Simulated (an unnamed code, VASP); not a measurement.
## Two plane-wave programs on LaCoPO

Contents of INCAR:

```
SYSTEM = LaCoPO
ALGO     = Normal         ! electronic algorithm
EDIFF    = 1E-6           ! SCF threshold, eV
ENCUT    = 520            ! plane-wave cutoff, eV
GGA      = PE             ! functional
ISIF     = 2              ! what is computed and relaxed
ISMEAR   = 0              ! smearing method
ISPIN    = 2              ! spin polarisation
LASPH    = .True.         ! aspherical terms in the spheres
LCHARG   = .False.        ! write CHGCAR
LDAU     = .True.         ! DFT+U
LDAUJ    = 0 0 0 0      
LDAUL    = -1 2 -1 -1     ! shell
LDAUPRINT= 1            
LDAUTYPE = 2            
LDAUU    = 0 3.3 0 0      ! U, eV
LMAXMIX  = 6              ! l up to which the mixer works
LORBIT   = 11             ! projections on sites
LREAL    = .False.        ! projectors in reciprocal space
LWAVE    = .False.        ! write WAVECAR
MAGMOM   = 0 0 3 3 0 0 0 0 ! initial moments
NBANDS   = 45             ! bands
NELM     = 150            ! most SCF steps
PREC     = Accurate       ! precision mode
SIGMA    = 0.05           ! smearing width, eV
```

The input KPOINTS:

```
k-points
0
Gamma
  4 4 2
  0 0 0
```

Contents of POSCAR:

```
LaCoPO
1.0
    3.9912560000      0.0000000000      0.0000000000
    0.0000000000      3.9912560000      0.0000000000
    0.0000000000      0.0000000000      8.2649260000
La Co P O
2 2 2 2
Direct
    0.0000000000      0.5000000000      0.8468680000
    0.5000000000      0.0000000000      0.1531320000
    0.5000000000      0.5000000000      0.5000000000
    0.0000000000      0.0000000000      0.5000000000
    0.5000000000      0.0000000000      0.6183690000
    0.0000000000      0.5000000000      0.3816310000
    0.0000000000      0.0000000000      0.0000000000
    0.5000000000      0.5000000000      0.0000000000
```

Input for the unnamed code:

```yaml
crystal:
  lattice:
    - [3.991256, 0.0, 0.0]
    - [0.0, 3.991256, 0.0]
    - [0.0, 0.0, 8.264926]
  atoms:
    - { symbol: La, position: [0.0, 0.5, 0.846868] }
    - { symbol: La, position: [0.5, 0.0, 0.153132] }
    - { symbol: Co, position: [0.5, 0.5, 0.5], spin: 3.0 }
    - { symbol: Co, position: [0.0, 0.0, 0.5], spin: 3.0 }
    - { symbol: P, position: [0.5, 0.0, 0.618369] }
    - { symbol: P, position: [0.0, 0.5, 0.381631] }
    - { symbol: O, position: [0.0, 0.0, 0.0] }
    - { symbol: O, position: [0.5, 0.5, 0.0] }
basis:
  ecutwfc: 420
  ecutrho_ratio: 4
kpoints:
  mp_grid: { grid: [4, 4, 2] }
hamiltonian:
  xc: pbe
  hubbard: { sites: [{ species: Co, l: d, u_eff: 3.3 }] }
scf:
  occupations: { method: gaussian, width: 0.05 }
output:
  forces: true
  stress: true
  eigenvalues: true
  populations: true
  hubbard: { sites: [{ species: La, l: f }, { species: Co, l: d }] }
magnetization:
  spin_polarized: true
```

Alike in both runs: task single point; functional PBE; k mesh 4 × 4 × 2; occupations gaussian, width 0.05 eV; collinear spin; Hubbard terms Co d U = 3.3 eV.

```csv
,VASP,unnamed code
version,VASP 6.6.1,unnamed code
potentials or method,"VASP PAW PBE potentials, release 64 (La, Co, P, O)","scalar-relativistic, plane waves, PAW"
plane-wave cutoff (eV),520,420
valence electrons in the cell,62,78
```

|  | VASP | unnamed code | unnamed code less VASP |
| --- | --- | --- | --- |
| gap on the k mesh at the Fermi level (eV) | none | none | - |
| pressure (GPa) | -0.4 | 0.9 | +1.35 |
| traceless stress, the component that is largest in VASP (GPa) | 0.34 | 0.04 | -0.306 |
| rms of the force components (eV/Å) | 0.039 | 0.093 | +0.0540 |
| net moment per atom (μB) | 0.20 | 0.20 | -0.001 |
| size of the moment on the site where the two differ most (μB) | 0.80 | 0.77 | -0.032 |

Site moments also hang on the region over which each program counts them. The programs project onto different local orbitals, so the same U acts differently, and such runs can settle in different states. Atom by atom the forces differ by 0.054 eV/Å (rms over components). A gap of «none» marks a metal or a gap that the smearing closes. VASP's potentials hold 62 valence electrons a cell and the unnamed code's 78, so a difference there can come from the potentials and not from the codes. The unnamed code's warnings: filled band counts differ across k points, stability check not made.

The k mesh is coarse, so the values compare programs but aren't converged. Spin-orbit coupling is off throughout.

Cost of the runs:

- unnamed code: 78 s of wall time on 2 threads of an Arm Neoverse V1, started by `dft run input.yaml --threads 2 --pin off --max-ram 5120MiB --backend cpu --events-out ev --progress --plain --runs-dir out`.

Each time is that of a single run on a shared host, so it is rough. A run may also have computed things that aren't shown. The unnamed code was a development build. These times show the scale of the cost.
